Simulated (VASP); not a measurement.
Wanted: the native input for a VASP 6.6.1 run.

* Task: single point
* Functional: PBE
* Potentials or basis: VASP PAW PBE potentials, release 64 (Ge_d, Mo_sv)
* Cutoff: 520 eV
* k mesh: 18 × 18 × 18
* Occupations: gaussian, width 0.1 eV
* Spin: no spin polarisation
* Dipole correction: no
* Further INCAR settings: ALGO = Normal; EDIFF = 1e-06; NBANDS = 21

The structure of GeMo lies in POSCAR:

```
GeMo
1.0
    3.1261978792      0.0000000000      0.0000000000
    0.0000000000      3.1261978792      0.0000000000
    0.0000000000      0.0000000000      3.1261075611
Ge Mo
1 1
Direct
    0.5000000000      0.5000000000      0.0000000000
    0.0000000000      0.0000000000      0.5000000000
```

The input as run:

INCAR

```
SYSTEM = GeMo
PREC = Accurate
ENCUT = 520
EDIFF = 1E-6
ISMEAR = 0
SIGMA = 0.1
LREAL = .FALSE.
LASPH = .TRUE.
NELM = 80
ALGO = Normal
ISIF = 2
LWAVE = .FALSE.
LCHARG = .TRUE.
GGA = PE
LELF = .TRUE.
LVHAR = .TRUE.
NBANDS = 21
```

KPOINTS

```
Automatic mesh
0
G
  18 18 18
  0 0 0
```

Potentials or basis: VASP PAW PBE potentials, release 64 (Ge_d, Mo_sv).

Command:

```bash
$ cat potpaw_PBE.64/Ge_d/POTCAR potpaw_PBE.64/Mo_sv/POTCAR > POTCAR
$ mpirun -np 1 vasp_std > vasp.out
```

It gave:

* Pressure: 0.4 GPa
* Band gap on the k mesh: zero (bands 14 and 15 overlap by 3.48 eV)

It took 67 s on 1 thread of Intel(R) Xeon(R) 6975P-C (Granite Rapids), on a shared host, peak memory 0.42 GiB.
